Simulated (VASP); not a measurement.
The system is Mg.

```
Mg
1.0
     3.20930    0.00000    0.00000
    -1.60460    2.77930    0.00000
     0.00000    0.00000    5.21030
Mg
2
Direct
  0.33333 0.66667 0.25000
  0.66667 0.33333 0.75000
```

| Item | Value |
| --- | --- |
| Program | VASP 6.6.1 |
| Task | relaxation of cell and atoms |
| Functional | PBEsol |
| Potentials or basis | VASP PAW PBE potentials, release 64 (Mg) |
| Cutoff | 600 eV |
| k mesh | 8 × 8 × 5 |
| Occupations | fermi-dirac, width 0.05 eV |
| Spin | no spin polarisation |

At the start: pressure -1.1 GPa; volume 23.24 Å³/atom.

Problem. Where does the relaxation end?

Solution. Over 3 steps the energy falls by 2.7 meV/atom and the volume is 22.51 Å³/atom (-3.1 %); space group P6_3/mmc (No. 194, to 0.1 Å) before and after.

Step by step:
```csv
step,energy change (eV),largest force (eV/Å),pressure (GPa),volume (Å³)
1,0.0000,0.0000,-1.13,46.47
2,-0.0050,0.0000,-0.30,45.38
3,-0.0054,0.0000,-0.01,45.02
```

Final structure:
```cif
data_structure
_symmetry_space_group_name_H-M 'P 1'
_symmetry_Int_Tables_number 1
_cell_length_a 3.1725
_cell_length_b 3.1725
_cell_length_c 5.1656
_cell_angle_alpha 90.000
_cell_angle_beta 90.000
_cell_angle_gamma 120.000
_cell_volume 45.02
loop_
_atom_site_label
_atom_site_type_symbol
_atom_site_fract_x
_atom_site_fract_y
_atom_site_fract_z
_atom_site_occupancy
Mg1 Mg 0.33333 0.66667 0.25000 1
Mg2 Mg 0.66667 0.33333 0.75000 1
```

Caveat: the PAW data sets were made with another functional, which shifts forces and pressure a little.

Run time: the PBEsol cell relaxation behind this (2 atoms in its input) took 43 s on one MPI rank of Intel Xeon 8259CL. The command was `mpirun -np 1 vasp_std > vasp.out`. The host was shared with other jobs.
